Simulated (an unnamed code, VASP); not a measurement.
# InSe in VASP and in the unnamed code

```
In Se
1.0
     2.04367    1.17991    9.31407
    -2.04367    1.17991    9.31407
     0.00000   -2.35983    9.31407
In Se
2 2
Direct
  0.10665 0.10665 0.10665
  0.00553 0.00553 0.00553
  0.62663 0.62663 0.62663
  0.81888 0.81888 0.81888
```

Alike in both runs: functional PBE; k mesh 12 × 12 × 12; occupations gaussian, width 0.02 eV; no spin polarisation.

The unnamed code relaxed the structure, and its values are those at the end. VASP's run is a single point on that final structure, the one shown.

```csv
,VASP,unnamed code
version,VASP 6.6.1,unnamed code
potentials or method,"VASP PAW PBE potentials, release 64 (In_d, Se)","scalar-relativistic, plane waves, PAW"
plane-wave cutoff (eV),520,420
valence electrons in the cell,38,58
```

|  | VASP | unnamed code | unnamed code less VASP |
| --- | --- | --- | --- |
| gap on the k mesh at the Fermi level (eV) | 0.76 | 0.77 | +0.011 |
| least direct gap on the mesh (eV) | 0.76 | 0.77 | +0.011 |
| pressure (GPa) | 0.0 | 0.0 | -0.03 |
| rms of the force components (eV/Å) | 0.008 | 0.000 | -0.0073 |

VASP's potentials hold 38 valence electrons a cell and the unnamed code's 58, so a difference there can come from the potentials and not from the codes.

Time and hardware:

|  | VASP | unnamed code |
| --- | --- | --- |
| wall time | not given | 243 s |
| run on | 1 core | 4 threads |
| processor | Intel Xeon Platinum 8488C (Sapphire Rapids) | Arm Neoverse V1 |
| launch command | `mpirun -np 1 vasp_std > vasp.out` | `dft run input.yaml --threads 4 --pin off --max-ram 8192MiB --backend cpu --events-out ev --progress --plain --runs-dir out` |

Each time is that of a single run on a shared host, so it is rough. The unnamed code's time covers its whole relaxation, of 9 steps. The unnamed code was a development build. These times show the scale of the cost.
